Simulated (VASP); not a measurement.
# TaAl2F: single point with PBE

The system is TaAl2F.

```
Ta Al F
1.0
     2.60913   -1.51267   -0.19307
     2.60913    1.51267   -0.19307
    -1.14212    0.00000    8.10556
Ta Al F
1 2 1
Direct
  0.50000 0.50000 0.00000
  0.92222 0.92222 0.26711
  0.07778 0.07778 0.73289
  0.00000 0.00000 0.50000
```

The cell was generated, and may not be a known phase.

```yaml
Program: VASP 6.6.1
Task: single point
Functional: PBE
Potentials_or_basis: VASP PAW PBE potentials, release 64 (Ta_pv, Al, F)
Cutoff: 600 eV
k_mesh: 7 × 7 × 3
Occupations: gaussian, width 0.2 eV
Spin: no spin polarisation
Dipole_correction: no
Further_INCAR_settings: ALGO = Normal; EDIFF = 1e-06; NBANDS = 20
```

- Pressure: -0.1 GPa
- Largest force: 0.012 eV/Å
- Band gap on the k mesh: zero (bands 12 and 13 overlap by 1.19 eV)

Forces on the atoms (eV/Å):
```
Ta   0.000  0.000  0.000
Al   0.001  0.000  0.012
Al  -0.001  0.000 -0.012
F    0.000  0.000  0.000
```

Stress tensor (GPa, compression positive):
```
-0.14  0.00 -0.03
 0.00 -0.20  0.00
-0.03  0.00 -0.09
```

Levels at points of the mesh, in eV from the Fermi level:
| k point | band 10 | band 11 | band 12 | band 13 | band 14 | band 15 |
| --- | --- | --- | --- | --- | --- | --- |
| (0.00, 0.00, 0.00) | -4.56 | 0.04 | 0.45 | 0.48 | 2.14 | 2.63 |

Run time: 35 s on 1 thread of Intel Xeon 8481C (shared host), peak memory 0.23 GiB.

Caveat: spin-orbit coupling is left out, which moves the levels of the heavy elements.
